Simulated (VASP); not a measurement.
# Sb (P4/mmm) in VASP: notebook, part 2 of 2

VASP 6.6.1. Earlier steps stand in the parts before.

## Step 4: Electric field gradients, PBEsol (zz strain of +1 %)

INCAR reads:

```
SYSTEM = Sb
PREC     = Accurate       ! precision mode
ENCUT    = 400            ! plane-wave cutoff, eV
EDIFF    = 1E-8           ! SCF threshold, eV
ISMEAR   = -1             ! smearing method
SIGMA    = 0.05           ! smearing width, eV
LREAL    = .False.        ! projectors in reciprocal space
LASPH    = .True.         ! aspherical terms in the spheres
NELM     = 120            ! most SCF steps
ALGO     = Normal         ! electronic algorithm
ISIF     = 2              ! what is computed and relaxed
LWAVE    = .False.        ! write WAVECAR
LCHARG   = .False.        ! write CHGCAR
GGA      = PS             ! functional
LEFG     = .True.       
NBANDS   = 8              ! bands
GGA_COMPAT= .False.
```

KPOINTS reads:

```
regular mesh
0
Gamma
  13 13 13
  0 0 0
```

POSCAR reads:

```
Sb
1.0
    3.1600000000      0.0000000000      0.0000000000
    0.0000000000      3.1600000000      0.0000000000
    0.0000000000      0.0000000000      3.1916000000
Sb
1
Direct
    0.0000000000      0.0000000000      0.0000000000
```

Potentials or basis: VASP PAW PBE potentials, release 64 (Sb).

The run is started by

```bash
cat potpaw_PBE.64/Sb/POTCAR > POTCAR
mpirun -np 1 vasp_std > vasp.out
```

OUTCAR:

```text
SYSTEM = Sb
   PREC = Accurate
   ENCUT = 400
   EDIFF = 1E-8
   ISMEAR = -1
   LREAL = .False.
   LASPH = .True.
   NELM = 120
   ISIF = 2
   GGA = PS

 ion  position               nearest neighbor table
   1  0.000  0.000  0.000-

  LATTYP: Found a simple tetragonal cell.
 ALAT       =     3.1600000000
 C/A-ratio  =     1.0100000000

  Lattice vectors:

 A1 = (   3.1600000000,   0.0000000000,   0.0000000000)
 A2 = (   0.0000000000,   3.1600000000,   0.0000000000)
 A3 = (   0.0000000000,   0.0000000000,   3.1916000000)

Analysis of symmetry for initial positions (statically):
=====================================================================
 Subroutine PRICEL returns:
 Original cell was already a primitive cell.

 Routine SETGRP: Setting up the symmetry group for a
 simple tetragonal supercell.

 Subroutine GETGRP returns: Found 16 space group operations
 (whereof 16 operations were pure point group operations)
 out of a pool of 16 trial point group operations.

The static configuration has the point symmetry D_4h.

Analysis of symmetry for dynamics (positions and initial velocities):
=====================================================================
 Subroutine PRICEL returns:
 Original cell was already a primitive cell.

 Routine SETGRP: Setting up the symmetry group for a
 simple tetragonal supercell.

 Subroutine GETGRP returns: Found 16 space group operations
 (whereof 16 operations were pure point group operations)
 out of a pool of 16 trial point group operations.

The dynamic configuration has the point symmetry D_4h.

 Subroutine INISYM returns: Found 16 space group operations
 (whereof 16 operations are pure point group operations),
 and found     1 'primitive' translations

----------------------------------------------------------------------------------------

                                     Primitive cell

  volume of cell :      31.8700

  direct lattice vectors                    reciprocal lattice vectors
     3.160000000  0.000000000  0.000000000     0.316455696  0.000000000  0.000000000
     0.000000000  3.160000000  0.000000000     0.000000000  0.316455696  0.000000000
     0.000000000  0.000000000  3.191600000     0.000000000  0.000000000  0.313322471

  length of vectors
     3.160000000  3.160000000  3.191600000     0.316455696  0.316455696  0.313322471

  position of ions in fractional coordinates (direct lattice)
     0.000000000  0.000000000  0.000000000

  ion indices of the primitive-cell ions
   primitive index   ion index
                 1           1

----------------------------------------------------------------------------------------

 KPOINTS: regular mesh

Automatic generation of k-mesh.
 Grid dimensions read from file:
 generate k-points for:   13   13   13

 Generating k-lattice:

[... 66 lines left out ...]
   NFREE  =      0    steps in history (QN), initial steepest desc. (CG)
   ISIF   =      2    stress and relaxation
   ISYM   =      2    0-nonsym 1-usesym 2-fastsym
   POTIM  = 0.5000    time-step for ionic-motion
   TEBEG  =    0.0;   TEEND  =   0.0 temperature during run
   PSTRESS=    0.0 pullay stress
   NELECT =       5.0000    total number of electrons
   NUPDOWN=      -1.0000    fix difference up-down
   EMIN   =  10.00;   EMAX   =-10.00  energy-range for DOS
   EFERMI =   0.00;   METHOD = LEGACY
   ISMEAR =    -1;   SIGMA  =   0.05  broadening in eV -4-tet -1-fermi 0-gaus
   EFERMI_NEDOS =   21; number of points for ismear=-14 and -15
   IALGO  =     38    algorithm
   IMIX   =      4    mixing-type and parameters
     AMIX     =   0.40;   BMIX     =  1.00
     AMIX_MAG =   1.60;   BMIX_MAG =  1.00
  volume/ion in A,a.u.               =      31.87       215.07
  Fermi-wavevector in a.u.,A,eV,Ry     =   0.882952  1.668538 10.607169  0.779605
  Thomas-Fermi vector in A             =   2.003653
   LORBIT       =      0    0 simple, 1 ext, 2 COOP (PROOUT), +10 PAW based schemes
   GGA     = PS    functional components
   LHFCALC =     F    Hartree Fock is set to
   AEXX    =    0.0000 exact exchange contribution
   IVDW    =     0    specifies the selected vdW correction
   LEPSILON=     F    determine dielectric tensor
   LRPA    =     F    only Hartree local field effects (RPA)
 non-spin polarized calculation
  energy-cutoff  :      400.00
  volume of cell :       31.87
 maximum number of plane-waves:       595
 NGX is ok and might be reduce to    24

 number of electron       5.0000001 magnetization

 Free energy of the ion-electron system (eV)
  ---------------------------------------------------
  ext. energy  EPLUGINS =         0.00000000
  ---------------------------------------------------
  free energy    TOTEN  =        -4.49077704 eV

  energy without entropy =       -4.48777933  energy(sigma->0) =       -4.48927819

 E-fermi :   6.2261     XC(G=0):  -9.4782

 val. band max:        6.1578531357   @ k =   0.3077   0.1538   0.2308
 cond. band min:       6.2268788216   @ k =   0.2308   0.1538   0.3077
 fundamental gap:      0.0690256858
 Fermi energy:         6.2261251709

 k-point     1 :       0.0000    0.0000    0.0000
  band No.  band energies     occupation
      1      -5.7311      2.00000
      2       9.1003      0.00000
      3       9.3605      0.00000
      4       9.3605      0.00000
      5      12.9864      0.00000
      6      13.1265      0.00000
      7      13.9376      0.00000
      8      23.4836      0.00000
[... 243 lines left out ...]
 k-point    24 :       0.3846    0.3077    0.0000
  band No.  band energies     occupation
      1      -2.7412      2.00000
      2       3.0362      2.00000
      3       4.8524      2.00000
      4      11.1296      0.00000
      5      11.7129      0.00000
      6      16.1422      0.00000
      7      18.8338      0.00000
      8      19.2331      0.00000

 [... further k-points ...]

------------------------ aborting loop because EDIFF is reached ----------------------------------------

  FORCE on cell =-STRESS in cart. coord.  units (eV):
  Direction    XX          YY          ZZ          XY          YZ          ZX
  --------------------------------------------------------------------------------------
  -------------------------------------------------------------------------------------
  Total       -0.9591095     -0.9591095     -1.2158667      0.0000000      0.0000000     -0.0000000
  in kB      -48.2165527    -48.2165527    -61.1243050      0.0000000      0.0000000     -0.0000000
  external PRESSURE =     -52.5191368 kB  Pullay stress =       0.0000000 kB

 VOLUME and BASIS-vectors are now :
 -----------------------------------------------------------------------------
  energy-cutoff  :      400.00
  volume of cell :       31.87
      direct lattice vectors                 reciprocal lattice vectors
     3.160000000  0.000000000  0.000000000     0.316455696  0.000000000  0.000000000
     0.000000000  3.160000000  0.000000000     0.000000000  0.316455696  0.000000000
     0.000000000  0.000000000  3.191600000     0.000000000  0.000000000  0.313322471

 POSITION                                       TOTAL-FORCE (eV/Angst)
 -----------------------------------------------------------------------------------
      0.00000      0.00000      0.00000         0.000000      0.000000      0.000000
 -----------------------------------------------------------------------------------
    total drift:                                0.000000      0.000000      0.000000

  FREE ENERGIE OF THE ION-ELECTRON SYSTEM (eV)
  ---------------------------------------------------
  free  energy   TOTEN  =        -4.4907770400 eV

  energy  without entropy=       -4.4877793320  energy(sigma->0) =       -4.48927819

 Electric field gradients (V/A^2)
---------------------------------------------------------------------
 ion       V_xx      V_yy      V_zz      V_xy      V_xz      V_yz
---------------------------------------------------------------------
   1      -2.247    -2.247     4.494    -0.000     0.000     0.000
---------------------------------------------------------------------

 Electric field gradients after diagonalization (V/A^2)
 (convention: |V_zz| > |V_xx| > |V_yy|)
----------------------------------------------------------------------
 ion       V_xx      V_yy      V_zz     asymmetry (V_yy - V_xx)/ V_zz
----------------------------------------------------------------------
   1      -2.247    -2.247     4.494       0.000
----------------------------------------------------------------------

           NMR quadrupolar parameters

 Cq : quadrupolar parameter    Cq=e*Q*V_zz/h
 eta: asymmetry parameters     (V_yy - V_xx)/ V_zz
 Q  : nuclear electric quadrupole moment in mb (millibarn)
----------------------------------------------------------------------
 ion       Cq(MHz)       eta       Q (mb)
----------------------------------------------------------------------
   1       0.011       0.000       1.000
----------------------------------------------------------------------
```

Run time: 13 s. Hardware: 1 thread of Intel Xeon 8481C, shared host; peak memory 0.16 GiB.

Results:

| Item | Value |
| --- | --- |
| Free energy | -4.4908 eV |
| Pressure | -5.3 GPa |
| Band gap on the k mesh | zero (an odd number of electrons rules out a gap without spin polarisation) |
| Largest electric field gradient by atom | Sb +4.5 V/Å² |

Stress tensor (GPa, compression positive):
```
-4.82  0.00  0.00
 0.00 -4.82  0.00
 0.00  0.00 -6.11
```

Electric field gradients, principal values (V/Å²):
```csv
atom,least,middle,greatest (by size)
1 Sb,-2.247,-2.247,4.494
```

Caveat: the cell differs from its parent crystal (zz strain of +1 %); the cell stands under tension; without QUAD_EFG the Cq values of the log hold for a quadrupole moment of 1 mb, not for the nuclei; the PAW data sets were made with another functional, which shifts forces and pressure a little; spin-orbit coupling is left out, which moves the levels of the heavy elements; an odd number of electrons without spin polarisation forces a metal; a magnetic or distorted state may lie lower.

The gap in the log of VASP goes by the Fermi energy; the results here count the filled bands.